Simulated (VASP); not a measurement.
NaH:

```
Na H
1.0
     0.00000    2.39751    2.39751
     2.39751    0.00000    2.39751
     2.39751    2.39751    0.00000
Na H
1 1
Direct
  0.00000 0.00000 0.00000
  0.50000 0.50000 0.50000
```

Base run:

* Program: VASP 6.6.1
* Functional: PBE
* Potentials or basis: VASP PAW PBE potentials, release 64 (Na_pv, H)
* Cutoff: 520 eV
* k mesh: 6 × 6 × 6
* Occupations: gaussian, width 0.01 eV
* Spin: no spin polarisation

Its results: band gap on the k mesh 3.85 eV (least direct gap 4.67 eV); pressure 0.5 GPa.

**Question.** The run is repeated on the same cell with these changes: functional from PBE to HSE06; k mesh from 6 × 6 × 6 to 4 × 4 × 4. What comes out?

**Answer.** Band gap on the k mesh 4.85 eV (least direct gap 5.81 eV); pressure 0.2 GPa.

Several settings changed at once.

Caveats: some runs use coarse meshes; the structure was generated, so it needn't be the stable form of NaH; the PAW data sets were made with another functional, which shifts forces and pressure a little (at least some runs).

A k mesh can miss the band edges.

Wall times with 2 atoms in the input: PBE single point, 4 s; HSE06 single point, 44 s. They ran on one MPI rank of Intel Xeon Platinum 8488C (Sapphire Rapids). Launch command: `mpirun -np 1 vasp_std > vasp.out`. The times give a sense of scale, and aren't a controlled comparison. The hosts were shared with other jobs, which can slow a run.
